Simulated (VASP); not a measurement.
# ScWSe2O2 (P4mm) in VASP: further runs

ScWSe2O2 is run at these levels: PBE; tasks: single point.

Program: VASP 6.6.1. These are calculated values, not measurements. Logs are shortened: lines on timing, memory, paths and dates and some standing lists are left out, and cuts for length are marked.

### Step 1. The cell of the first run

It takes space group P4mm (No. 99, tetragonal). The conventional cell has a = 3.883 Å, b = 3.883 Å, c = 8.269 Å, α = 90.00°, β = 90.00°, γ = 90.00°. Sc (site symmetry 4mm) has 4 O at 2.13 Å and 1 W at 2.79 Å within 2.8 Å. W (site symmetry 4mm) has 4 Se at 2.75 Å and 1 Sc at 2.79 Å within 3.6 Å. Se (site symmetry 4mm) has 4 W at 2.75 Å within 3.6 Å. Se (site symmetry 4mm) has 4 O at 2.01 Å within 2.7 Å. O (site symmetry 2mm) has 2 Se at 2.01 Å and 2 Sc at 2.13 Å and 4 O at 2.75 Å within 2.8 Å.

The cell was generated, and may not be a known phase.

### Step 2. Single point, PBE

INCAR reads:

```
SYSTEM = ScWSe2O2
  PREC = Accurate
  ENCUT = 600
  EDIFF = 1E-6
  ISMEAR = 0
  SIGMA = 0.15
  LREAL = .FALSE.
  LASPH = .TRUE.
  NELM = 120
  ALGO = Normal
  ISIF = 2
  LWAVE = .FALSE.
  LCHARG = .FALSE.
  GGA = PE
  NBANDS = 34
  GGA_COMPAT = .FALSE.
```

KPOINTS reads:

```
Automatic mesh
0
G
  3 3 2
  0 0 0
```

POSCAR reads:

```
ScWSe2O2
1.0
    3.8831605398      0.0000000000      0.0000000000
    0.0000000000      3.8831605398      0.0000000000
    0.0000000000      0.0000000000      8.2686700309
Sc W Se O
1 1 2 2
Direct
    0.0000000000      0.0000000000      0.7688118990
    0.0000000000      0.0000000000      0.1058668900
    0.5000000000      0.5000000000      0.1088173747
    0.5000000000      0.5000000000      0.5992410491
    0.5000000000      0.0000000000      0.6637794486
    0.0000000000      0.5000000000      0.6637794486
```

Potentials or basis: VASP PAW PBE potentials, release 64 (Sc_sv, W_sv, Se, O).

Run with:

```sh
> cat potpaw_PBE.64/Sc_sv/POTCAR potpaw_PBE.64/W_sv/POTCAR potpaw_PBE.64/Se/POTCAR potpaw_PBE.64/O/POTCAR > POTCAR
> mpirun -np 1 vasp_std > vasp.out
```

OUTCAR:

```text
SYSTEM = ScWSe2O2
   PREC = Accurate
   ENCUT = 600
   EDIFF = 1E-6
   ISMEAR = 0
   LREAL = .FALSE.
   LASPH = .TRUE.
   NELM = 120
   ISIF = 2
   GGA = PE

 ion  position               nearest neighbor table
   1  0.000  0.000  0.769-   5 2.13   6 2.13   6 2.13   5 2.13   2 2.79   4 3.08   4 3.08   4 3.08
                             4 3.08
   2  0.000  0.000  0.106-   3 2.75   3 2.75   3 2.75   3 2.75   1 2.79
   3  0.500  0.500  0.109-   2 2.75   2 2.75   2 2.75   2 2.75
   4  0.500  0.500  0.599-   5 2.01   6 2.01   5 2.01   6 2.01   1 3.08   1 3.08   1 3.08   1 3.08

   5  0.500  0.000  0.664-   4 2.01   4 2.01   1 2.13   1 2.13
   6  0.000  0.500  0.664-   4 2.01   4 2.01   1 2.13   1 2.13

  LATTYP: Found a simple tetragonal cell.
 ALAT       =     3.8831605398
 C/A-ratio  =     2.1293660013

  Lattice vectors:

 A1 = (   3.8831605398,   0.0000000000,   0.0000000000)
 A2 = (   0.0000000000,   3.8831605398,   0.0000000000)
 A3 = (   0.0000000000,   0.0000000000,   8.2686700309)

Analysis of symmetry for initial positions (statically):
=====================================================================
 Subroutine PRICEL returns:
 Original cell was already a primitive cell.

 Routine SETGRP: Setting up the symmetry group for a
 simple tetragonal supercell.

 Subroutine GETGRP returns: Found  8 space group operations
 (whereof  8 operations were pure point group operations)
 out of a pool of 16 trial point group operations.

The static configuration has the point symmetry C_4v.

Analysis of symmetry for dynamics (positions and initial velocities):
=====================================================================
 Subroutine PRICEL returns:
 Original cell was already a primitive cell.

 Routine SETGRP: Setting up the symmetry group for a
 simple tetragonal supercell.

 Subroutine GETGRP returns: Found  8 space group operations
 (whereof  8 operations were pure point group operations)
 out of a pool of 16 trial point group operations.

The dynamic configuration has the point symmetry C_4v.

 Subroutine INISYM returns: Found  8 space group operations
 (whereof  8 operations are pure point group operations),
 and found     1 'primitive' translations

----------------------------------------------------------------------------------------

                                     Primitive cell

  volume of cell :     124.6827

  direct lattice vectors                    reciprocal lattice vectors
     3.883160540  0.000000000  0.000000000     0.257522188  0.000000000  0.000000000
     0.000000000  3.883160540  0.000000000     0.000000000  0.257522188  0.000000000
     0.000000000  0.000000000  8.268670031     0.000000000  0.000000000  0.120938433

  length of vectors
     3.883160540  3.883160540  8.268670031     0.257522188  0.257522188  0.120938433

  position of ions in fractional coordinates (direct lattice)
     0.000000000  0.000000000  0.768811899
     0.000000000  0.000000000  0.105866890
     0.500000000  0.500000000  0.108817375
     0.500000000  0.500000000  0.599241049
     0.500000000  0.000000000  0.663779449
     0.000000000  0.500000000  0.663779449

  ion indices of the primitive-cell ions
   primitive index   ion index
                 1           1
                 2           2
                 3           3
                 4           4
                 5           5
                 6           6

----------------------------------------------------------------------------------------

 KPOINTS: Automatic mesh

Automatic generation of k-mesh.
 Grid dimensions read from file:
 generate k-points for:    3    3    2

 Generating k-lattice:

  Cartesian coordinates                     Fractional coordinates (reciprocal lattice)
     0.085840729  0.000000000  0.000000000     0.333333333  0.000000000  0.000000000
     0.000000000  0.085840729  0.000000000     0.000000000  0.333333333  0.000000000
     0.000000000  0.000000000  0.060469217     0.000000000  0.000000000  0.500000000

  Length of vectors
     0.085840729  0.085840729  0.060469217

  Shift w.r.t. Gamma in fractional coordinates (k-lattice)
     0.000000000  0.000000000  0.000000000

 Subroutine IBZKPT returns following result:
 ===========================================

 Found      6 irreducible k-points:

 Following reciprocal coordinates:
            Coordinates               Weight
  0.000000  0.000000  0.000000      1.000000
  0.333333  0.000000  0.000000      4.000000
  0.333333  0.333333  0.000000      4.000000
  0.000000  0.000000  0.500000      1.000000
  0.333333  0.000000  0.500000      4.000000
  0.333333  0.333333  0.500000      4.000000
   k-points           NKPTS =      6   k-points in BZ     NKDIM =      6   number of bands    NBANDS=     34
   number of dos      NEDOS =    301   number of ions     NIONS =      6
   total plane-waves  NPLWV =  71680
   dimension x,y,z NGX =    32 NGY =   32 NGZ =   70
   dimension x,y,z NGXF=    64 NGYF=   64 NGZF=  140
   ions per type =               1   1   2   2
   NGX,Y,Z   is equivalent  to a cutoff of  13.70, 13.70, 14.07 a.u.
   NGXF,Y,Z  is equivalent  to a cutoff of  27.40, 27.40, 28.15 a.u.
 SYSTEM =  ScWSe2O2
   PREC   = accura    normal or accurate (medium, high low for compatibility)
   ISTART =      0    job   : 0-new  1-cont  2-samecut
   ICHARG =      2    charge: 1-file 2-atom 10-const
   ISPIN  =      1    spin polarized calculation?
   LNONCOLLINEAR =      F non collinear calculations
   LSORBIT =      F    spin-orbit coupling
   LASPH  =      T    aspherical Exc in radial PAW
   ENCUT  =  600.0 eV  44.10 Ry    6.64 a.u.   7.76  7.76 16.51*2*pi/ulx,y,z
   NELM   =    120;   NELMIN=  2; NELMDL= -5     # of ELM steps
   EDIFF  = 0.1E-05   stopping-criterion for ELM
   LREAL  =      F    real-space projection
   EDIFFG = 0.1E-04   stopping-criterion for IOM
   NSW    =      0    number of steps for IOM
   IBRION =     -1    ionic relax: 0-MD 1-quasi-New 2-CG
   NFREE  =      0    steps in history (QN), initial steepest desc. (CG)
   ISIF   =      2    stress and relaxation
   ISYM   =      2    0-nonsym 1-usesym 2-fastsym
   POTIM  = 0.5000    time-step for ionic-motion
   TEBEG  =    0.0;   TEEND  =   0.0 temperature during run
   PSTRESS=    0.0 pullay stress
   NELECT =      49.0000    total number of electrons
   NUPDOWN=      -1.0000    fix difference up-down
   EMIN   =  10.00;   EMAX   =-10.00  energy-range for DOS
   EFERMI =   0.00;   METHOD = LEGACY
   ISMEAR =     0;   SIGMA  =   0.15  broadening in eV -4-tet -1-fermi 0-gaus
   EFERMI_NEDOS =   21; number of points for ismear=-14 and -15
   IALGO  =     38    algorithm
   IMIX   =      4    mixing-type and parameters
     AMIX     =   0.40;   BMIX     =  1.00
     AMIX_MAG =   1.60;   BMIX_MAG =  1.00
  volume/ion in A,a.u.               =      20.78       140.23
  Fermi-wavevector in a.u.,A,eV,Ry     =   1.199144  2.266054 19.564454  1.437947
  Thomas-Fermi vector in A             =   2.335015
   LORBIT       =      0    0 simple, 1 ext, 2 COOP (PROOUT), +10 PAW based schemes
   GGA     = PE    functional components
   LHFCALC =     F    Hartree Fock is set to
   AEXX    =    0.0000 exact exchange contribution
   IVDW    =     0    specifies the selected vdW correction
   LEPSILON=     F    determine dielectric tensor
   LRPA    =     F    only Hartree local field effects (RPA)
 non-spin polarized calculation
 Gauss-broadening in eV      SIGMA  =   0.15
  energy-cutoff  :      600.00
  volume of cell :      124.68
 maximum number of plane-waves:      4178
 NGX is ok and might be reduce to    32

 number of electron      48.9999996 magnetization

 Free energy of the ion-electron system (eV)
  ---------------------------------------------------
  ext. energy  EPLUGINS =         0.00000000
  ---------------------------------------------------
  free energy    TOTEN  =       -38.39288459 eV

  energy without entropy =      -38.32903827  energy(sigma->0) =      -38.36096143

 E-fermi :   3.9661     XC(G=0):  -9.2963

 val. band max:        3.8602000911   @ k =   0.0000   0.0000   0.0000
 cond. band min:       4.0077877398   @ k =   0.3333   0.0000   0.5000
 fundamental gap:      0.1475876488
 Fermi energy:         3.9661345999

 k-point     1 :       0.0000    0.0000    0.0000
  band No.  band energies     occupation
      1     -70.3629      2.00000
      2     -46.0766      2.00000
      3     -34.6543      2.00000
      4     -34.6543      2.00000
      5     -34.2984      2.00000
      6     -24.7823      2.00000
[... 26 lines left out ...]
     33       7.7898      0.00000
     34       8.0745      0.00000

 k-point     2 :       0.3333    0.0000    0.0000
  band No.  band energies     occupation
      1     -70.3626      2.00000
      2     -46.0737      2.00000
      3     -34.6721      2.00000
      4     -34.6518      2.00000
      5     -34.2971      2.00000
      6     -24.9021      2.00000
[... 26 lines left out ...]
     33       7.5632      0.00000
     34       8.0056      0.00000

 k-point     3 :       0.3333    0.3333    0.0000
  band No.  band energies     occupation
      1     -70.3623      2.00000
      2     -46.0708      2.00000
      3     -34.6694      2.00000
      4     -34.6692      2.00000
      5     -34.2959      2.00000
      6     -24.8970      2.00000
[... 26 lines left out ...]
     33       7.0879      0.00000
     34       7.5041      0.00000

 k-point     4 :       0.0000    0.0000    0.5000
  band No.  band energies     occupation
      1     -70.3629      2.00000
      2     -46.0766      2.00000
      3     -34.6543      2.00000
      4     -34.6543      2.00000
      5     -34.2984      2.00000
      6     -24.7823      2.00000
[... 26 lines left out ...]
     33       7.7875      0.00000
     34       7.8793      0.00000

 k-point     5 :       0.3333    0.0000    0.5000
  band No.  band energies     occupation
      1     -70.3626      2.00000
      2     -46.0737      2.00000
      3     -34.6721      2.00000
      4     -34.6518      2.00000
      5     -34.2971      2.00000
      6     -24.9021      2.00000
[... 26 lines left out ...]
     33       7.5600      0.00000
     34       8.1046      0.00000

 k-point     6 :       0.3333    0.3333    0.5000
  band No.  band energies     occupation
      1     -70.3623      2.00000
      2     -46.0708      2.00000
      3     -34.6694      2.00000
      4     -34.6692      2.00000
      5     -34.2959      2.00000
      6     -24.8970      2.00000
[... 26 lines left out ...]
     33       7.0246      0.00000
     34       7.4136      0.00000

------------------------ aborting loop because EDIFF is reached ----------------------------------------

  FORCE on cell =-STRESS in cart. coord.  units (eV):
  Direction    XX          YY          ZZ          XY          YZ          ZX
  --------------------------------------------------------------------------------------
  -------------------------------------------------------------------------------------
  Total        0.2363025      0.2363025      0.3363925      0.0000000      0.0000000      0.0000000
  in kB        3.0364954      3.0364954      4.3226547      0.0000000      0.0000000      0.0000000
  external PRESSURE =       3.4652152 kB  Pullay stress =       0.0000000 kB

 VOLUME and BASIS-vectors are now :
 -----------------------------------------------------------------------------
  energy-cutoff  :      600.00
  volume of cell :      124.68
      direct lattice vectors                 reciprocal lattice vectors
     3.883160540  0.000000000  0.000000000     0.257522188  0.000000000  0.000000000
     0.000000000  3.883160540  0.000000000     0.000000000  0.257522188  0.000000000
     0.000000000  0.000000000  8.268670031     0.000000000  0.000000000  0.120938433

 POSITION                                       TOTAL-FORCE (eV/Angst)
 -----------------------------------------------------------------------------------
      0.00000      0.00000      6.35705         0.000000      0.000000      0.131380
      0.00000      0.00000      0.87538         0.000000      0.000000     -0.019059
      1.94158      1.94158      0.89977         0.000000     -0.000000     -0.001483
      1.94158      1.94158      4.95493         0.000000      0.000000     -0.013464
      1.94158      0.00000      5.48857        -0.000000      0.000000     -0.048687
      0.00000      1.94158      5.48857         0.000000      0.000000     -0.048687
 -----------------------------------------------------------------------------------
    total drift:                                0.000000      0.000000     -0.000736

  FREE ENERGIE OF THE ION-ELECTRON SYSTEM (eV)
  ---------------------------------------------------
  free  energy   TOTEN  =       -38.3928845862 eV

  energy  without entropy=      -38.3290382740  energy(sigma->0) =      -38.36096143
```

Run time: 45 s. Hardware: 1 thread of Intel Xeon (Emerald Rapids), shared host; peak memory 0.27 GiB.

Results:

```
Free energy            : -38.3929 eV
Pressure               : 0.3 GPa
Largest force          : 0.131 eV/Å
Band gap on the k mesh : zero (an odd number of electrons rules out a gap without spin polarisation)
```

Forces on the atoms (eV/Å):
```
Sc   0.000  0.000  0.131
W    0.000  0.000 -0.019
Se   0.000  0.000 -0.001
Se   0.000  0.000 -0.013
O    0.000  0.000 -0.049
O    0.000  0.000 -0.049
```

Levels at points of the mesh, in eV from the Fermi level:
| k point | band 22 | band 23 | band 24 | band 25 | band 26 | band 27 |
| --- | --- | --- | --- | --- | --- | --- |
| (0.00, 0.00, 0.00) | -2.10 | -1.70 | -0.72 | -0.64 | -0.11 | -0.11 |
| (0.00, 0.00, 0.50) | -2.10 | -1.59 | -0.68 | -0.64 | -0.11 | -0.11 |

Caveat: the k points lie up to 0.54 Å⁻¹ apart, too coarse for converged energies and pressures of a metal; spin-orbit coupling is left out, which moves the levels of the heavy elements; this functional lacks dispersion, which binds layers or chains, so the pressure and a relaxed spacing across them are unreliable; an odd number of electrons without spin polarisation forces a metal; a magnetic or distorted state may lie lower.

### Step 3. Single point, PBE

This run uses another cell than the first one, of 20.38 Å³/atom.

INCAR reads:

```
SYSTEM = ScWSe2O2
PREC = Accurate
ENCUT = 600
EDIFF = 1E-6
ISMEAR = 0
SIGMA = 0.15
LREAL = .FALSE.
LASPH = .TRUE.
NELM = 120
ALGO = Normal
ISIF = 2
LWAVE = .FALSE.
LCHARG = .TRUE.
GGA = PE
LELF = .TRUE.
LVHAR = .TRUE.
NBANDS = 34
GGA_COMPAT = .FALSE.
```

KPOINTS reads:

```
regular mesh
0
G
  3 3 2
  0 0 0
```

POSCAR reads:

```
ScWSe2O2
1.0
    4.5587325830      0.0000000000      0.0000000000
    0.0000000000      4.5587325830      0.0000000000
    0.0000000000      0.0000000000      5.8826587221
Sc W Se O
1 1 2 2
Direct
    0.0000000000      0.0000000000      0.7930558993
    0.0000000000      0.0000000000      0.2879246566
    0.5000000000      0.0000000000      0.1668070764
    0.0000000000      0.5000000000      0.1668070764
    0.5000000000      0.0000000000      0.8464363007
    0.0000000000      0.5000000000      0.8464363007
```

Potentials or basis: VASP PAW PBE potentials, release 64 (Sc_sv, W_sv, Se, O).

Run with:

```sh
> cat potpaw_PBE.64/Sc_sv/POTCAR potpaw_PBE.64/W_sv/POTCAR potpaw_PBE.64/Se/POTCAR potpaw_PBE.64/O/POTCAR > POTCAR
> mpirun -np 1 vasp_std > vasp.out
```

Wall time 44 s (1 thread of AMD EPYC (Zen 3), shared host); peak memory 0.23 GiB.

The run converged. Its results:

```
Free energy            : -39.2930 eV
Pressure               : 0.1 GPa
Largest force          : 0.138 eV/Å
Band gap on the k mesh : zero (an odd number of electrons rules out a gap without spin polarisation)
```

Forces in eV/Å, atoms in the order of the input:
```
Sc   0.000  0.000 -0.050
W    0.000  0.000 -0.007
Se   0.000  0.000  0.138
Se   0.000  0.000  0.138
O    0.000  0.000 -0.110
O    0.000  0.000 -0.110
```

Stress tensor (GPa, compression positive):
```
-0.01  0.00  0.00
 0.00 -0.01  0.00
 0.00  0.00  0.27
```

Levels at points of the mesh, in eV from the Fermi level:
| k point | band 21 | band 22 | band 23 | band 24 | band 25 | band 26 | band 27 | band 28 |
| --- | --- | --- | --- | --- | --- | --- | --- | --- |
| (0.00, 0.00, 0.00) | -2.35 | -1.33 | -0.88 | -0.88 | 0.25 | 0.85 | 0.85 | 1.25 |
| (0.00, 0.00, 0.50) | -1.68 | -1.31 | -0.89 | -0.89 | -0.64 | 0.74 | 0.93 | 0.93 |

Caveat: the k points lie up to 0.53 Å⁻¹ apart, too coarse for converged energies and pressures of a metal; spin-orbit coupling is left out, which moves the levels of the heavy elements; an odd number of electrons without spin polarisation forces a metal; a magnetic or distorted state may lie lower.

The gap in the log of VASP goes by the Fermi energy; the results here count the filled bands.